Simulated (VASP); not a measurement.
# WSeS in VASP: single point with PBEsol+D3(BJ)

Aim: the single point of WSeS with PBEsol+D3(BJ).

Program: VASP 6.6.1. These are calculated values, not measurements. Logs are shortened: lines on timing, memory, paths and dates and some standing lists are left out, and cuts for length are marked.

### 1 The cell of the first run

The cell holds a slab with vacuum, 3 atoms: a = 3.228 Å, b = 3.228 Å, c = 24.520 Å, α = 90.00°, β = 90.00°, γ = 120.00°.

### 2 Single point, PBEsol+D3(BJ)

Contents of INCAR:

```
PREC = Accurate
ENCUT = 400
EDIFF = 1E-6
ISMEAR = 0
SIGMA = 0.04
LREAL = False
LASPH = True
NELM = 120
ALGO = Normal
ISIF = 2
LWAVE = False
LCHARG = False
LDIPOL = True
IDIPOL = 3
DIPOL = 0.5 0.5 0.622
GGA = PS
IVDW = 12
NBANDS = 20
GGA_COMPAT = False
NELMDL = -8
```

Contents of KPOINTS:

```
regular mesh
0
Gamma
  12 12 1
```

Contents of POSCAR:

```
WSeS
1.0
    3.2277828047      0.0000000000      0.0000000000
   -1.6138914023      2.7953419068      0.0000000000
    0.0000000000      0.0000000000     24.5200000000
Se W S
1 1 1
Direct
    0.3333333333      0.6666666667      0.5549520686
    0.6666666667      0.3333333333      0.6240871204
    0.3333333333      0.6666666667      0.6860274237
```

Potentials or basis: VASP PAW PBE potentials, release 64 (Se, W_sv, S).

Launch:

```sh
> cat potpaw_PBE.64/Se/POTCAR potpaw_PBE.64/W_sv/POTCAR potpaw_PBE.64/S/POTCAR > POTCAR
> mpirun -np 1 vasp_std > vasp.out
```

OUTCAR:

```text
PREC = Accurate
   ENCUT = 400
   EDIFF = 1E-6
   ISMEAR = 0
   LREAL = False
   LASPH = True
   NELM = 120
   ISIF = 2
   GGA = PS
   IVDW = 12
   NELMDL = -8
 IVDW          = 12

 ion  position               nearest neighbor table
   1  0.333  0.667  0.555-   2 2.52   2 2.52   2 2.52
   2  0.667  0.333  0.624-   3 2.40   3 2.40   3 2.40   1 2.52   1 2.52   1 2.52
   3  0.333  0.667  0.686-   2 2.40   2 2.40   2 2.40

  LATTYP: Found a hexagonal cell.
 ALAT       =     3.2277828047
 C/A-ratio  =     7.5965458284

  Lattice vectors:

 A1 = (   3.2277828047,   0.0000000000,   0.0000000000)
 A2 = (  -1.6138914023,   2.7953419068,   0.0000000000)
 A3 = (   0.0000000000,   0.0000000000,  24.5200000000)

Analysis of symmetry for initial positions (statically):
=====================================================================
 Subroutine PRICEL returns:
 Original cell was already a primitive cell.

 Routine SETGRP: Setting up the symmetry group for a
 hexagonal supercell.

 Subroutine GETGRP returns: Found  6 space group operations
 (whereof  6 operations were pure point group operations)
 out of a pool of 24 trial point group operations.

The static configuration has the point symmetry C_3v.

Analysis of symmetry for dynamics (positions and initial velocities):
=====================================================================
 Subroutine PRICEL returns:
 Original cell was already a primitive cell.

 Routine SETGRP: Setting up the symmetry group for a
 hexagonal supercell.

 Subroutine GETGRP returns: Found  6 space group operations
 (whereof  6 operations were pure point group operations)
 out of a pool of 24 trial point group operations.

The dynamic configuration has the point symmetry C_3v.

 Subroutine INISYM returns: Found  6 space group operations
 (whereof  6 operations are pure point group operations),
 and found     1 'primitive' translations

----------------------------------------------------------------------------------------

                                     Primitive cell

  volume of cell :     221.2380

  direct lattice vectors                    reciprocal lattice vectors
     3.227782805  0.000000000  0.000000000     0.309810189  0.178868996  0.000000000
    -1.613891402  2.795341907  0.000000000     0.000000000  0.357737992  0.000000000
     0.000000000  0.000000000 24.520000000     0.000000000  0.000000000  0.040783034

  length of vectors
     3.227782805  3.227782805 24.520000000     0.357737992  0.357737992  0.040783034

  position of ions in fractional coordinates (direct lattice)
     0.333333333  0.666666667  0.554952069
     0.666666667  0.333333333  0.624087120
     0.333333333  0.666666667  0.686027424

  ion indices of the primitive-cell ions
   primitive index   ion index
                 1           1
                 2           2
                 3           3

----------------------------------------------------------------------------------------

 KPOINTS: regular mesh

Automatic generation of k-mesh.
 Grid dimensions read from file:
 generate k-points for:   12   12    1

 Generating k-lattice:

  Cartesian coordinates                     Fractional coordinates (reciprocal lattice)
     0.025817516  0.014905750  0.000000000     0.083333333 -0.000000000  0.000000000
     0.000000000  0.029811499  0.000000000     0.000000000  0.083333333  0.000000000
     0.000000000  0.000000000  0.040783034     0.000000000  0.000000000  1.000000000

  Length of vectors
     0.029811499  0.029811499  0.040783034

  Shift w.r.t. Gamma in fractional coordinates (k-lattice)
     0.000000000  0.000000000  0.000000000

 Subroutine IBZKPT returns following result:
 ===========================================

 Found     19 irreducible k-points:

 Following reciprocal coordinates:
            Coordinates               Weight
  0.000000  0.000000  0.000000      1.000000
  0.083333  0.000000  0.000000      6.000000
  0.166667  0.000000  0.000000      6.000000
  0.250000 -0.000000  0.000000      6.000000
  0.333333 -0.000000  0.000000      6.000000
  0.416667  0.000000  0.000000      6.000000
[... 11 lines left out ...]
  0.333333  0.250000  0.000000     12.000000
  0.333333  0.333333  0.000000      2.000000
   k-points           NKPTS =     19   k-points in BZ     NKDIM =     19   number of bands    NBANDS=     20
   number of dos      NEDOS =    301   number of ions     NIONS =      3
   total plane-waves  NPLWV =  92160
   dimension x,y,z NGX =    24 NGY =   24 NGZ =  160
   dimension x,y,z NGXF=    48 NGYF=   48 NGZF=  320
   ions per type =               1   1   1
   NGX,Y,Z   is equivalent  to a cutoff of  12.36, 12.36, 10.85 a.u.
   NGXF,Y,Z  is equivalent  to a cutoff of  24.72, 24.72, 21.70 a.u.
 SYSTEM =  unknown system
   PREC   = accura    normal or accurate (medium, high low for compatibility)
   ISTART =      0    job   : 0-new  1-cont  2-samecut
   ICHARG =      2    charge: 1-file 2-atom 10-const
   ISPIN  =      1    spin polarized calculation?
   LNONCOLLINEAR =      F non collinear calculations
   LSORBIT =      F    spin-orbit coupling
   LASPH  =      T    aspherical Exc in radial PAW
   ENCUT  =  400.0 eV  29.40 Ry    5.42 a.u.   5.26  5.26 39.99*2*pi/ulx,y,z
   NELM   =    120;   NELMIN=  2; NELMDL= -8     # of ELM steps
   EDIFF  = 0.1E-05   stopping-criterion for ELM
   LREAL  =      F    real-space projection
   EDIFFG = 0.1E-04   stopping-criterion for IOM
   NSW    =      0    number of steps for IOM
   IBRION =     -1    ionic relax: 0-MD 1-quasi-New 2-CG
   NFREE  =      0    steps in history (QN), initial steepest desc. (CG)
   ISIF   =      2    stress and relaxation
   ISYM   =      2    0-nonsym 1-usesym 2-fastsym
   POTIM  = 0.5000    time-step for ionic-motion
   TEBEG  =    0.0;   TEEND  =   0.0 temperature during run
   PSTRESS=    0.0 pullay stress
   NELECT =      26.0000    total number of electrons
   NUPDOWN=      -1.0000    fix difference up-down
   EMIN   =  10.00;   EMAX   =-10.00  energy-range for DOS
   EFERMI =   0.00;   METHOD = LEGACY
   ISMEAR =     0;   SIGMA  =   0.04  broadening in eV -4-tet -1-fermi 0-gaus
   EFERMI_NEDOS =   21; number of points for ismear=-14 and -15
   IALGO  =     38    algorithm
   IMIX   =      4    mixing-type and parameters
     AMIX     =   0.40;   BMIX     =  1.00
     AMIX_MAG =   1.60;   BMIX_MAG =  1.00
  volume/ion in A,a.u.               =      73.75       497.66
  Fermi-wavevector in a.u.,A,eV,Ry     =   0.801886  1.515345  8.748837  0.643021
  Thomas-Fermi vector in A             =   1.909459
   LORBIT       =      0    0 simple, 1 ext, 2 COOP (PROOUT), +10 PAW based schemes
   GGA     = PS    functional components
   LHFCALC =     F    Hartree Fock is set to
   AEXX    =    0.0000 exact exchange contribution
   IVDW    =    12    specifies the selected vdW correction
   LEPSILON=     F    determine dielectric tensor
   LRPA    =     F    only Hartree local field effects (RPA)
 non-spin polarized calculation
 Gauss-broadening in eV      SIGMA  =   0.04
  energy-cutoff  :      400.00
  volume of cell :      221.24
 maximum number of plane-waves:      4042
 NGX is ok and might be reduce to    24
   NGX = 11   NGY = 11   NGZ = 79

 dipolmoment           0.000000      0.000000     -0.000018 electrons x Angstroem

 number of electron      26.0000003 magnetization

 dipolmoment           0.000000      0.000000      0.033593 electrons x Angstroem

 Free energy of the ion-electron system (eV)
  ---------------------------------------------------
  ext. energy  EPLUGINS =         0.00000000
  ---------------------------------------------------
  free energy    TOTEN  =       -24.20877327 eV

  energy without entropy =      -24.20877327  energy(sigma->0) =      -24.20877327

 E-fermi :  -2.1556     XC(G=0):  -3.2317

 val. band max:       -2.4711608278   @ k =   0.3333   0.3333   0.0000
 cond. band min:      -0.7413506681   @ k =   0.3333   0.3333   0.0000
 fundamental gap:      1.7298101597
 Fermi energy:        -2.1555584544

 k-point     1 :       0.0000    0.0000    0.0000
  band No.  band energies     occupation
      1     -76.3751      2.00000
      2     -40.6352      2.00000
      3     -40.4843      2.00000
      4     -40.4843      2.00000
      5     -17.3392      2.00000
      6     -15.7470      2.00000
[... 12 lines left out ...]
     19       2.7691      0.00000
     20       3.0300      0.00000

 k-point     2 :       0.0833    0.0000    0.0000
  band No.  band energies     occupation
      1     -76.3742      2.00000
      2     -40.6316      2.00000
      3     -40.5042      2.00000
      4     -40.4889      2.00000
      5     -17.2274      2.00000
      6     -15.6983      2.00000
[... 12 lines left out ...]
     19       3.0640      0.00000
     20       3.1683      0.00000

 k-point     3 :       0.1667    0.0000    0.0000
  band No.  band energies     occupation
      1     -76.3716      2.00000
      2     -40.6215      2.00000
      3     -40.5582      2.00000
      4     -40.5016      2.00000
      5     -16.9075      2.00000
      6     -15.5600      2.00000
[... 12 lines left out ...]
     19       3.5412      0.00000
     20       3.5884      0.00000

 k-point     4 :       0.2500   -0.0000    0.0000
  band No.  band energies     occupation
      1     -76.3682      2.00000
      2     -40.6311      2.00000
      3     -40.6077      2.00000
      4     -40.5187      2.00000
      5     -16.4275      2.00000
      6     -15.3564      2.00000
[... 12 lines left out ...]
     19       4.0991      0.00000
     20       4.2313      0.00000

 k-point     5 :       0.3333   -0.0000    0.0000
  band No.  band energies     occupation
      1     -76.3647      2.00000
      2     -40.7030      2.00000
      3     -40.5939      2.00000
      4     -40.5359      2.00000
      5     -15.8770      2.00000
      6     -15.1318      2.00000
[... 12 lines left out ...]
     19       4.3897      0.00000
     20       4.7942      0.00000

 k-point     6 :       0.4167    0.0000    0.0000
  band No.  band energies     occupation
      1     -76.3622      2.00000
      2     -40.7551      2.00000
      3     -40.5838      2.00000
      4     -40.5484      2.00000
      5     -15.4056      2.00000
      6     -14.9494      2.00000
[... 12 lines left out ...]
     19       4.7362      0.00000
     20       5.0026      0.00000

 k-point     7 :       0.5000   -0.0000    0.0000
  band No.  band energies     occupation
      1     -76.3612      2.00000
      2     -40.7741      2.00000
      3     -40.5801      2.00000
      4     -40.5529      2.00000
      5     -15.2125      2.00000
      6     -14.8770      2.00000
[... 12 lines left out ...]
     19       4.9630      0.00000
     20       5.1699      0.00000
[... 162 lines left out ...]
 k-point    15 :       0.3333    0.1667    0.0000
  band No.  band energies     occupation
      1     -76.3612      2.00000
      2     -40.7379      2.00000
      3     -40.5902      2.00000
      4     -40.5801      2.00000
      5     -15.2412      2.00000
      6     -14.8647      2.00000
[... 12 lines left out ...]
     19       5.3798      0.00000
     20       5.9316      0.00000

 k-point    16 :       0.4167    0.1667    0.0000
  band No.  band energies     occupation
      1     -76.3604      2.00000
      2     -40.7505      2.00000
      3     -40.5981      2.00000
      4     -40.5769      2.00000
      5     -15.0720      2.00000
      6     -14.7961      2.00000
[... 12 lines left out ...]
     19       5.8596      0.00000
     20       6.3704      0.00000

 k-point    17 :       0.2500    0.2500    0.0000
  band No.  band energies     occupation
      1     -76.3613      2.00000
      2     -40.7208      2.00000
      3     -40.6078      2.00000
      4     -40.5801      2.00000
      5     -15.2505      2.00000
      6     -14.8605      2.00000
[... 12 lines left out ...]
     19       5.3644      0.00000
     20       5.7091      0.00000

 k-point    18 :       0.3333    0.2500    0.0000
  band No.  band energies     occupation
      1     -76.3600      2.00000
      2     -40.7244      2.00000
      3     -40.6368      2.00000
      4     -40.5750      2.00000
      5     -14.9906      2.00000
      6     -14.7471      2.00000
[... 12 lines left out ...]
     19       5.0403      0.00000
     20       6.4128      0.00000

 k-point    19 :       0.3333    0.3333    0.0000
  band No.  band energies     occupation
      1     -76.3595      2.00000
      2     -40.7020      2.00000
      3     -40.6714      2.00000
      4     -40.5732      2.00000
      5     -14.8974      2.00000
      6     -14.6999      2.00000
[... 12 lines left out ...]
     19       4.3720      0.00000
     20       6.7142      0.00000

------------------------ aborting loop because EDIFF is reached ----------------------------------------

 vacuum level on the upper side and lower side of the slab       (xc-potential included)         0.319        -0.338

 Edisp (eV)   -0.79574

 E8    (eV) :    -0.5462

  FORCE on cell =-STRESS in cart. coord.  units (eV):
  Direction    XX          YY          ZZ          XY          YZ          ZX
  --------------------------------------------------------------------------------------
  -------------------------------------------------------------------------------------
  Total      -1.21608    -1.21608     0.23807    -0.00000    -0.00000     0.00000
  in kB      -8.80671    -8.80671     1.72410    -0.00000    -0.00000     0.00000
  external pressure =       -5.30 kB  Pullay stress =        0.00 kB

 VOLUME and BASIS-vectors are now :
 -----------------------------------------------------------------------------
  energy-cutoff  :      400.00
  volume of cell :      221.24
      direct lattice vectors                 reciprocal lattice vectors
     3.227782805  0.000000000  0.000000000     0.309810189  0.178868996  0.000000000
    -1.613891402  2.795341907  0.000000000     0.000000000  0.357737992  0.000000000
     0.000000000  0.000000000 24.520000000     0.000000000  0.000000000  0.040783034

 POSITION                                       TOTAL-FORCE (eV/Angst)
 -----------------------------------------------------------------------------------
     -0.00000      1.86356     13.60742        -0.000000     -0.000000     -0.069831
      1.61389      0.93178     15.30262         0.000000      0.000000     -0.028687
     -0.00000      1.86356     16.82139        -0.000000     -0.000000      0.098518
 -----------------------------------------------------------------------------------
    total drift:                               -0.000000      0.000000      0.000083

  FREE ENERGIE OF THE ION-ELECTRON SYSTEM (eV)
  ---------------------------------------------------
  free  energy   TOTEN  =       -25.0045167416 eV

  energy  without entropy=      -25.0045167416  energy(sigma->0) =      -25.00451674

 vacuum level on the upper side and lower side of the slab         3.339         2.657
```

It took 76 s on 1 thread of Intel Xeon 8481C, shared host; peak memory 0.32 GiB.

Results:

| Property | Result |
| --- | --- |
| Free energy | -25.0045 eV |
| Largest force | 0.099 eV/Å |
| Band gap on the k mesh | 1.73 eV |
| Dispersion energy per atom | -0.265 eV |

Forces in eV/Å, atoms in the order of the input:
```
Se   0.000  0.000 -0.070
W    0.000  0.000 -0.029
S    0.000  0.000  0.099
```

Levels at points of the mesh, in eV from the valence-band top:
```
           k point  band 11  band 12  band 13  band 14  band 15  band 16
(0.00, 0.00, 0.00)    -1.29    -1.29    -0.03     3.01     3.01     3.30
(0.50, 0.00, 0.00)    -2.09    -1.00    -0.91     2.71     3.05     3.91
```

Caveat: the PAW data sets were made with another functional, which shifts forces and pressure a little; spin-orbit coupling is left out, which moves the levels of the heavy elements.
